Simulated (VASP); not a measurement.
# OsF3 (Pm-3m) in VASP: notebook

The runs below take OsF3 through single point, with PBE.

Program: VASP 6.6.1. These are calculated values, not measurements. Logs are shortened: lines on timing, memory, paths and dates and some standing lists are left out, and cuts for length are marked.

**1. The cell of the first run**

It takes space group Pm-3m (No. 221, cubic). Conventional cell: a = 4.030 Å, b = 4.030 Å, c = 4.030 Å, α = 90.00°, β = 90.00°, γ = 90.00°. Os (site symmetry m-3m) has 6 F at 2.02 Å within 2.7 Å. Within 2.7 Å of F (site symmetry 4/mmm) lie 2 Os at 2.02 Å.

**2. Single point, PBE, collinear spin (16.36 Å³/atom)**

The input, INCAR:

```
  PREC = Accurate
  ENCUT = 520
  EDIFF = 1E-6
  ISMEAR = 0
  SIGMA = 0.05
  LREAL = False
  LASPH = True
  NELM = 150
  ALGO = Normal
  ISIF = 2
  LWAVE = False
  LCHARG = False
  ISPIN = 2
  MAGMOM = 0.15 0 0 0
  LORBIT = 11
  LMAXMIX = 4
  GGA = PE
  NBANDS = 26
```

The input, KPOINTS:

```
regular mesh
0
Gamma
  10 10 10
```

The input, POSCAR:

```
OsF3
1.0
    4.0301740801      0.0000000000      0.0000000000
    0.0000000000      4.0301740801      0.0000000000
    0.0000000000      0.0000000000      4.0301740801
Os F
1 3
Direct
    0.0000000000      0.0000000000      0.0000000000
    0.5000000000      0.0000000000      0.0000000000
    0.0000000000      0.0000000000      0.5000000000
    0.0000000000      0.5000000000      0.0000000000
```

Potentials or basis: VASP PAW PBE potentials, release 64 (Os, F).

Started as:

```console
cat potpaw_PBE.64/Os/POTCAR potpaw_PBE.64/F/POTCAR > POTCAR
mpirun -np 1 vasp_std > vasp.out
```

OUTCAR:

```text
PREC = Accurate
   ENCUT = 520
   EDIFF = 1E-6
   ISMEAR = 0
   LREAL = False
   LASPH = True
   NELM = 150
   ISIF = 2
   ISPIN = 2
   LORBIT = 11
   GGA = PE

 ion  position               nearest neighbor table
   1  0.000  0.000  0.000-   2 2.02   3 2.02   4 2.02   3 2.02   4 2.02   2 2.02
   2  0.500  0.000  0.000-   1 2.02   1 2.02
   3  0.000  0.000  0.500-   1 2.02   1 2.02
   4  0.000  0.500  0.000-   1 2.02   1 2.02

  LATTYP: Found a simple cubic cell.
 ALAT       =     4.0301740801

  Lattice vectors:

 A1 = (   4.0301740801,   0.0000000000,   0.0000000000)
 A2 = (   0.0000000000,   4.0301740801,   0.0000000000)
 A3 = (   0.0000000000,   0.0000000000,   4.0301740801)

Analysis of symmetry for initial positions (statically):
=====================================================================
 Subroutine PRICEL returns:
 Original cell was already a primitive cell.

 Routine SETGRP: Setting up the symmetry group for a
 simple cubic supercell.

 Subroutine GETGRP returns: Found 48 space group operations
 (whereof 48 operations were pure point group operations)
 out of a pool of 48 trial point group operations.

The static configuration has the point symmetry O_h .

Analysis of symmetry for dynamics (positions and initial velocities):
=====================================================================
 Subroutine PRICEL returns:
 Original cell was already a primitive cell.

 Routine SETGRP: Setting up the symmetry group for a
 simple cubic supercell.

 Subroutine GETGRP returns: Found 48 space group operations
 (whereof 48 operations were pure point group operations)
 out of a pool of 48 trial point group operations.

The dynamic configuration has the point symmetry O_h .

Analysis of structural, dynamic, and magnetic symmetry:
=====================================================================
 Subroutine PRICEL returns:
 Original cell was already a primitive cell.

 Routine SETGRP: Setting up the symmetry group for a
 simple cubic supercell.

 Subroutine GETGRP returns: Found 48 space group operations
 (whereof 48 operations were pure point group operations)
 out of a pool of 48 trial point group operations.

The overall configuration has the point symmetry O_h .

 Subroutine INISYM returns: Found 48 space group operations
 (whereof 48 operations are pure point group operations),
 and found     1 'primitive' translations

----------------------------------------------------------------------------------------

                                     Primitive cell

  volume of cell :      65.4593

  direct lattice vectors                    reciprocal lattice vectors
     4.030174080  0.000000000  0.000000000     0.248128240  0.000000000  0.000000000
     0.000000000  4.030174080  0.000000000     0.000000000  0.248128240  0.000000000
     0.000000000  0.000000000  4.030174080     0.000000000  0.000000000  0.248128240

  length of vectors
     4.030174080  4.030174080  4.030174080     0.248128240  0.248128240  0.248128240

  position of ions in fractional coordinates (direct lattice)
     0.000000000  0.000000000  0.000000000
     0.500000000  0.000000000  0.000000000
     0.000000000  0.000000000  0.500000000
     0.000000000  0.500000000  0.000000000

  ion indices of the primitive-cell ions
   primitive index   ion index
                 1           1
                 2           2
                 3           3
                 4           4

----------------------------------------------------------------------------------------

 KPOINTS: regular mesh

Automatic generation of k-mesh.
 Grid dimensions read from file:
 generate k-points for:   10   10   10

 Generating k-lattice:

  Cartesian coordinates                     Fractional coordinates (reciprocal lattice)
     0.024812824  0.000000000  0.000000000     0.100000000  0.000000000  0.000000000
     0.000000000  0.024812824  0.000000000     0.000000000  0.100000000  0.000000000
     0.000000000  0.000000000  0.024812824     0.000000000  0.000000000  0.100000000

  Length of vectors
     0.024812824  0.024812824  0.024812824

  Shift w.r.t. Gamma in fractional coordinates (k-lattice)
     0.000000000  0.000000000  0.000000000

 Subroutine IBZKPT returns following result:
 ===========================================

 Found     56 irreducible k-points:

 Following reciprocal coordinates:
            Coordinates               Weight
  0.000000  0.000000  0.000000      1.000000
  0.100000  0.000000  0.000000      6.000000
  0.200000  0.000000  0.000000      6.000000
  0.300000  0.000000  0.000000      6.000000
  0.400000  0.000000  0.000000      6.000000
  0.500000  0.000000  0.000000      3.000000
[... 16 lines left out ...]
  0.200000  0.100000  0.100000     24.000000
  0.300000  0.100000  0.100000     24.000000
 [... further k-points ...]
   k-points           NKPTS =     56   k-points in BZ     NKDIM =     56   number of bands    NBANDS=     26
   number of dos      NEDOS =    301   number of ions     NIONS =      4
   total plane-waves  NPLWV =  27000
   dimension x,y,z NGX =    30 NGY =   30 NGZ =   30
   dimension x,y,z NGXF=    60 NGYF=   60 NGZF=   60
   ions per type =               1   3
   NGX,Y,Z   is equivalent  to a cutoff of  12.38, 12.38, 12.38 a.u.
   NGXF,Y,Z  is equivalent  to a cutoff of  24.75, 24.75, 24.75 a.u.
 SYSTEM =  unknown system
   PREC   = accura    normal or accurate (medium, high low for compatibility)
   ISTART =      0    job   : 0-new  1-cont  2-samecut
   ICHARG =      2    charge: 1-file 2-atom 10-const
   ISPIN  =      2    spin polarized calculation?
   LNONCOLLINEAR =      F non collinear calculations
   LSORBIT =      F    spin-orbit coupling
   LASPH  =      T    aspherical Exc in radial PAW
   ENCUT  =  520.0 eV  38.22 Ry    6.18 a.u.   7.49  7.49  7.49*2*pi/ulx,y,z
   NELM   =    150;   NELMIN=  2; NELMDL= -5     # of ELM steps
   EDIFF  = 0.1E-05   stopping-criterion for ELM
   LREAL  =      F    real-space projection
   EDIFFG = 0.1E-04   stopping-criterion for IOM
   NSW    =      0    number of steps for IOM
   IBRION =     -1    ionic relax: 0-MD 1-quasi-New 2-CG
   NFREE  =      0    steps in history (QN), initial steepest desc. (CG)
   ISIF   =      2    stress and relaxation
   ISYM   =      2    0-nonsym 1-usesym 2-fastsym
   POTIM  = 0.5000    time-step for ionic-motion
   TEBEG  =    0.0;   TEEND  =   0.0 temperature during run
   PSTRESS=    0.0 pullay stress
   NELECT =      29.0000    total number of electrons
   NUPDOWN=      -1.0000    fix difference up-down
   EMIN   =  10.00;   EMAX   =-10.00  energy-range for DOS
   EFERMI =   0.00;   METHOD = LEGACY
   ISMEAR =     0;   SIGMA  =   0.05  broadening in eV -4-tet -1-fermi 0-gaus
   EFERMI_NEDOS =   21; number of points for ismear=-14 and -15
   IALGO  =     38    algorithm
   IMIX   =      4    mixing-type and parameters
     AMIX     =   0.40;   BMIX     =  1.00
     AMIX_MAG =   1.60;   BMIX_MAG =  1.00
  volume/ion in A,a.u.               =      16.36       110.44
  Fermi-wavevector in a.u.,A,eV,Ry     =   1.248007  2.358391 21.191366  1.557521
  Thomas-Fermi vector in A             =   2.382113
   LORBIT       =     11    0 simple, 1 ext, 2 COOP (PROOUT), +10 PAW based schemes
   GGA     = PE    functional components
   LHFCALC =     F    Hartree Fock is set to
   AEXX    =    0.0000 exact exchange contribution
   IVDW    =     0    specifies the selected vdW correction
   LEPSILON=     F    determine dielectric tensor
   LRPA    =     F    only Hartree local field effects (RPA)
 spin polarized calculation
 Gauss-broadening in eV      SIGMA  =   0.05
  energy-cutoff  :      520.00
  volume of cell :       65.46
 maximum number of plane-waves:      1791
 NGX is ok and might be reduce to    30

 number of electron      28.9999958 magnetization       0.2588511

 Free energy of the ion-electron system (eV)
  ---------------------------------------------------
  ext. energy  EPLUGINS =         0.00000000
  ---------------------------------------------------
  free energy    TOTEN  =       -21.04011083 eV

  energy without entropy =      -21.03792397  energy(sigma->0) =      -21.03901740

 E-fermi :   1.1896     XC(G=0):  -8.5666

 val. band max:        1.1410033048   @ k =   0.4000   0.3000   0.3000
 cond. band min:       1.2050358644   @ k =   0.5000   0.3000   0.3000
 fundamental gap:      0.0640325596
 Fermi energy:         1.1896093268

 spin component 1

 k-point     1 :       0.0000    0.0000    0.0000
  band No.  band energies     occupation
      1     -24.2336      1.00000
      2     -23.8210      1.00000
      3     -23.8209      1.00000
      4      -6.2399      1.00000
      5      -6.2398      1.00000
      6      -6.2398      1.00000
[... 18 lines left out ...]
     25      19.4652      0.00000
     26      19.4653      0.00000
[... 644 lines left out ...]
      4      -7.7772      1.00000
      5      -6.4121      1.00000
      6      -6.4063      1.00000
[... 18 lines left out ...]
     25      16.4978      0.00000
     26      16.7798      0.00000

 [... further k-points ...]

 spin component 2

 k-point     1 :       0.0000    0.0000    0.0000
  band No.  band energies     occupation
      1     -24.2066      1.00000
      2     -23.7935      1.00000
      3     -23.7935      1.00000
      4      -6.2271      1.00000
      5      -6.2271      1.00000
      6      -6.2271      1.00000
[... 18 lines left out ...]
     25      19.4973      0.00000
     26      19.4974      0.00000
[... 644 lines left out ...]
      4      -7.7542      1.00000
      5      -6.3983      1.00000
      6      -6.3920      1.00000
[... 18 lines left out ...]
     25      16.5228      0.00000
     26      16.8156      0.00000

 [... further k-points ...]

------------------------ aborting loop because EDIFF is reached ----------------------------------------

  FORCE on cell =-STRESS in cart. coord.  units (eV):
  Direction    XX          YY          ZZ          XY          YZ          ZX
  --------------------------------------------------------------------------------------
  -------------------------------------------------------------------------------------
  Total        0.3830919      0.3830919      0.3830919     -0.0000000      0.0000000     -0.0000000
  in kB        9.3765303      9.3765303      9.3765303     -0.0000000      0.0000000     -0.0000000
  external PRESSURE =       9.3765303 kB  Pullay stress =       0.0000000 kB

 VOLUME and BASIS-vectors are now :
 -----------------------------------------------------------------------------
  energy-cutoff  :      520.00
  volume of cell :       65.46
      direct lattice vectors                 reciprocal lattice vectors
     4.030174080  0.000000000  0.000000000     0.248128240  0.000000000  0.000000000
     0.000000000  4.030174080  0.000000000     0.000000000  0.248128240  0.000000000
     0.000000000  0.000000000  4.030174080     0.000000000  0.000000000  0.248128240

 POSITION                                       TOTAL-FORCE (eV/Angst)
 -----------------------------------------------------------------------------------
      0.00000      0.00000      0.00000         0.000000      0.000000      0.000000
      2.01509      0.00000      0.00000         0.000000      0.000000      0.000000
      0.00000      0.00000      2.01509         0.000000      0.000000      0.000000
      0.00000      2.01509      0.00000         0.000000      0.000000      0.000000
 -----------------------------------------------------------------------------------
    total drift:                                0.000000      0.000000      0.000000

  FREE ENERGIE OF THE ION-ELECTRON SYSTEM (eV)
  ---------------------------------------------------
  free  energy   TOTEN  =       -21.0401108255 eV

  energy  without entropy=      -21.0379239702  energy(sigma->0) =      -21.03901740

 total charge

# of ion       s       p       d       tot
------------------------------------------
    1        0.384   0.522   5.913   6.819
    2        1.726   4.362   0.000   6.088
    3        1.726   4.362   0.000   6.088
    4        1.726   4.362   0.000   6.088
--------------------------------------------------
tot          5.561  13.609   5.913  25.083

 magnetization (x)

# of ion       s       p       d       tot
------------------------------------------
    1        0.001   0.001   0.209   0.211
    2        0.000   0.014   0.000   0.014
    3        0.000   0.014   0.000   0.014
    4        0.000   0.014   0.000   0.014
--------------------------------------------------
tot          0.001   0.044   0.209   0.254
```

It took 79 s on 1 thread of Intel Xeon 8481C, shared host; peak memory 0.28 GiB.

Results:

* Free energy: -21.0401 eV
* Pressure: 0.9 GPa
* Net moment: 0.26 μB per cell
* Site moments: Os +0.21; F +0.01 μB
* Valence electrons inside the program's atomic spheres: Os 6.82; F 6.09

Levels at points of the mesh, in eV from the Fermi level:
Spin up:
| k point | band 12 | band 13 | band 14 | band 15 | band 16 | band 17 | band 18 | band 19 |
| --- | --- | --- | --- | --- | --- | --- | --- | --- |
| (0.00, 0.00, 0.00) | -5.50 | -1.94 | -1.94 | -1.94 | 0.03 | 0.03 | 2.18 | 8.41 |
| (0.50, 0.00, 0.00) | -5.56 | -1.91 | -0.53 | -0.53 | 0.05 | 1.69 | 5.79 | 5.95 |
| (0.50, 0.50, 0.00) | -4.95 | -0.51 | -0.51 | 0.35 | 0.82 | 4.40 | 7.74 | 7.97 |
| (0.50, 0.50, 0.50) | -4.94 | 0.36 | 0.36 | 0.36 | 4.40 | 4.40 | 7.48 | 9.52 |
Spin down:
```
           k point  band 11  band 12  band 13  band 14  band 15  band 16  band 17  band 18  band 19  band 20
(0.00, 0.00, 0.00)    -5.47    -5.47    -1.77    -1.77    -1.77     0.13     0.13     2.23     8.47    11.83
(0.50, 0.00, 0.00)    -5.52    -5.52    -1.74    -0.37    -0.37     0.15     1.78     5.81     6.01    11.17
(0.50, 0.50, 0.00)    -5.83    -4.91    -0.36    -0.36     0.51     0.92     4.48     7.76     8.00     8.00
(0.50, 0.50, 0.50)    -4.91    -4.91     0.52     0.52     0.52     4.48     4.48     7.49     9.57     9.57
```

Caveat: a moment this small can come from the mesh or the smearing; spin-orbit coupling is left out, which moves the levels of the heavy elements.

(Part 1 of 3 ends here.)
